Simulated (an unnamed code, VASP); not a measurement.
**One calculation of Bi2Se3, two programs**

```
Bi Se
1.0
     2.09366    1.20877   10.17318
    -2.09366    1.20877   10.17318
     0.00000   -2.41755   10.17318
Bi Se
2 3
Direct
  0.39559 0.39559 0.39559
  0.60441 0.60441 0.60441
  0.00000 0.00000 0.00000
  0.22103 0.22103 0.22103
  0.77897 0.77897 0.77897
```

Change from the starting cell: strain +0.000 along x and y, -0.025 along z, atoms carried along.

Alike in both runs: task single point; functional PBE; k mesh 6 × 6 × 6; occupations gaussian, width 0.05 eV; no spin polarisation.

|  | VASP | unnamed code |
| --- | --- | --- |
| version | VASP 6.6.1 | unnamed code |
| potentials or method | VASP PAW PBE potentials, release 64 (Bi_d, Se) | scalar-relativistic, plane waves, PAW |
| plane-wave cutoff (eV) | 520 | 420 |
| valence electrons in the cell | 48 | 78 |

|  | VASP | unnamed code | unnamed code less VASP |
| --- | --- | --- | --- |
| gap on the k mesh at the Fermi level (eV) | 0.59 | 0.59 | +0.003 |
| least direct gap on the mesh (eV) | 0.61 | 0.61 | +0.001 |
| pressure (GPa) | 1.3 | 1.3 | -0.02 |
| traceless stress, the component that is largest in VASP (GPa) | 0.54 | 0.54 | 0.000 |
| rms of the force components (eV/Å) | 0.105 | 0.101 | -0.0043 |

Atom by atom the forces differ by 0.005 eV/Å (rms over components). VASP's potentials hold 48 valence electrons a cell and the unnamed code's 78, so a difference there can come from the potentials and not from the codes.

Neither program's run includes spin-orbit coupling.

How long it took:

|  | VASP | unnamed code |
| --- | --- | --- |
| wall time | not given | 3.5 s |
| run on | 1 core | 2 threads |
| processor | Intel Xeon 8259CL | Intel Xeon 6975P-C (Granite Rapids) |
| launch command | `mpirun -np 1 vasp_std > vasp.out` | `dft run input.yaml --threads 2 --pin off --max-ram 5120MiB --backend cpu --events-out ev --progress --plain --runs-dir out` |

Each run was timed once on a shared host, so it is rough. A run may also have computed things that aren't shown. The unnamed code was a development build. These times show the scale of the cost.
